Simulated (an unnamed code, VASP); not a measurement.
# Si4N: VASP beside the unnamed code

INCAR

```
  PREC = Accurate
  ENCUT = 520
  EDIFF = 1E-7
  ISMEAR = 0
  SIGMA = 0.05
  LREAL = F
  LASPH = T
  NELM = 150
  ALGO = Normal
  ISIF = 2
  LWAVE = F
  LCHARG = T
  ISPIN = 2
  MAGMOM = 0 0 0 0 3
  LORBIT = 11
  LDIPOL = T
  IDIPOL = 3
  DIPOL = 0.5 0.5 0.327
  GGA = PE
  IVDW = 12
  LELF = T
  LVHAR = T
  LVACPOTAV = T
  NBANDS = 22
```

Contents of KPOINTS:

```
regular mesh
0
Gamma
  7 7 1
```

Contents of POSCAR:

```
Si4N
1.0
    3.8333442755      0.0000000000      0.0000000000
    0.0000000000      3.8333442755      0.0000000000
    0.0000000000      0.0000000000     21.1034818114
Si N
4 1
Direct
    0.0000000000      0.5000000000      0.1895421825
    0.0000000000      0.0000000000      0.2537634269
    0.5000000000      0.0000000000      0.3207061922
    0.5000000000      0.5000000000      0.3839879070
    0.7500000000      1.0000000000      0.4882361074
```

Input for the unnamed code:

```yaml
crystal:
  lattice:
    - [3.8333442755, 0.0, 0.0]
    - [0.0, 3.8333442755, 0.0]
    - [0.0, 0.0, 21.1034818114]
  atoms:
    - { symbol: Si, position: [0.0, 0.5, 0.1895421825] }
    - { symbol: Si, position: [0.0, 0.0, 0.2537634269] }
    - { symbol: Si, position: [0.5, 0.0, 0.3207061922] }
    - { symbol: Si, position: [0.5, 0.5, 0.383987907] }
    - { symbol: "N", position: [0.75, 1.0, 0.4882361074], spin: 3.0 }
basis:
  ecutwfc: 420
kpoints:
  mp_grid: { grid: [7, 7, 1] }
hamiltonian:
  xc: pbe
  pseudopotentials: { kind: paw, paw: { folder: soft_1 } }
  dispersion: d3bj
scf:
  occupations: { method: gaussian, width: 0.05 }
output:
  forces: true
  eigenvalues: true
  populations: true
magnetization:
  spin_polarized: true
efield:
  axis: 3
  dipole_correction: true
  ramp_width: 0.04
```

Alike in both runs: task single point; functional PBE; dispersion D3(BJ); k mesh 7 × 7 × 1; occupations gaussian, width 0.05 eV; collinear spin.

|  | VASP | unnamed code |
| --- | --- | --- |
| version | VASP 6.6.1 | unnamed code |
| potentials or method | VASP PAW PBE potentials, release 64 (Si, N) | scalar-relativistic, plane waves, PAW |
| plane-wave cutoff (eV) | 520 | 420 |
| valence electrons in the cell | 21 | 21 |

```tsv
	VASP	unnamed code	unnamed code less VASP
gap on the k mesh at the Fermi level (eV)	none	none	-
rms of the force components (eV/Å)	0.188	0.189	+0.0012
net moment per atom (μB)	0.51	0.51	0.000
size of the moment on the site where the two differ most (μB)	1.78	2.51	+0.738
work function, face that differs most (eV)	5.90	5.90	-0.001
```

Site moments also hang on the region over which each program counts them. Atom by atom the forces differ by 0.002 eV/Å (rms over components). A gap of «none» marks a metal or a gap that the smearing closes.

How long it took:

|  | VASP | unnamed code |
| --- | --- | --- |
| wall time | not given | 24 s |
| run on | 1 core | 1 thread |
| processor | Intel Xeon 8259CL | Arm Neoverse V2 |
| launch command | `mpirun -np 1 vasp_std > vasp.out` | `dft run input.yaml --threads 1 --pin off --max-ram 3072MiB --backend cpu --events-out ev --progress --plain --runs-dir out` |

Each run was timed once on a shared host, so it is rough. A time includes anything else that the run computed. The unnamed code was a development build.
